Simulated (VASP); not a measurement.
Here is a VASP 6.6.1 calculation.

The input POSCAR:

```
BN
1.0
    0.0000000000      1.8048245542      1.8048245542
    1.8048245542      0.0000000000      1.8048245542
    1.8048245542      1.8048245542      0.0000000000
B N
1 1
Direct
    0.0000000000      0.0000000000      0.0000000000
    0.2500000000      0.2500000000      0.2500000000
```

File INCAR.step1:

```
PREC     = Accurate       # precision mode
ENCUT    = 500            # plane-wave cutoff, eV
EDIFF    = 1E-8           # SCF threshold, eV
ISMEAR   = 0              # smearing method
SIGMA    = 0.01           # smearing width, eV
LREAL    = F              # projectors in reciprocal space
LASPH    = T              # aspherical terms in the spheres
NELM     = 60             # most SCF steps
ALGO     = Normal         # electronic algorithm
LWAVE    = T              # write WAVECAR
LCHARG   = F              # write CHGCAR
GGA      = PE             # functional
```

INCAR.step2

```
PREC     = Accurate       # precision mode
ENCUT    = 500            # plane-wave cutoff, eV
EDIFF    = 1E-8           # SCF threshold, eV
ISMEAR   = 0              # smearing method
SIGMA    = 0.01           # smearing width, eV
LREAL    = F              # projectors in reciprocal space
LASPH    = T              # aspherical terms in the spheres
NELM     = 1              # most SCF steps
ALGO     = Exact          # electronic algorithm
LWAVE    = T              # write WAVECAR
LCHARG   = F              # write CHGCAR
GGA      = PE             # functional
NBANDS   = 53             # bands
LOPTICS  = T              # frequency-dependent dielectric function
ISTART   = 1
```

File INCAR.step3:

```
PREC     = Accurate       # precision mode
ENCUT    = 500            # plane-wave cutoff, eV
EDIFF    = 1E-8           # SCF threshold, eV
ISMEAR   = 0              # smearing method
SIGMA    = 0.01           # smearing width, eV
LREAL    = F              # projectors in reciprocal space
LASPH    = T              # aspherical terms in the spheres
ALGO     = EVGW0          # electronic algorithm
LWAVE    = F              # write WAVECAR
LCHARG   = F              # write CHGCAR
GGA      = PE             # functional
NELMGW   = 1            
NBANDS   = 53             # bands
ENCUTGW  = 150.0          # cutoff of the response function
NOMEGA   = 48             # frequency points
PRECFOCK = Fast         
ISTART   = 1            
NBANDSGW = 12
```

Contents of KPOINTS:

```
Automatic mesh
0
Gamma
  6 6 6
```

Potentials or basis: VASP PAW PBE potentials, release 64 (B_GW, N_GW).

Command:

```sh
$ cat potpaw_PBE.64/B_GW/POTCAR potpaw_PBE.64/N_GW/POTCAR > POTCAR
$ cp INCAR.step1 INCAR
$ mpirun -np 1 vasp_std > vasp.out
$ cp INCAR.step2 INCAR
$ mpirun -np 1 vasp_std > vasp.out
$ cp INCAR.step3 INCAR
$ mpirun -np 1 vasp_std > vasp.out
```

Estimate the quasiparticle gap.

5.95 eV.

Estimate the least direct quasiparticle gap.

10.96 eV.

What does it give for the band gap on the k mesh, mean-field level?

4.47 eV, indirect (least direct gap 8.84 eV).

Caveat: the k points lie up to 0.50 Å⁻¹ apart; bands, screening cutoff and mesh are small and nothing is extrapolated, so the quasiparticle values aren't converged. A k mesh can miss the band edges.

Run time: the VASP run behind this (2 atoms in its input) took 35 s on one MPI rank of Intel Xeon 6975P-C (Granite Rapids). The host was shared with other jobs.
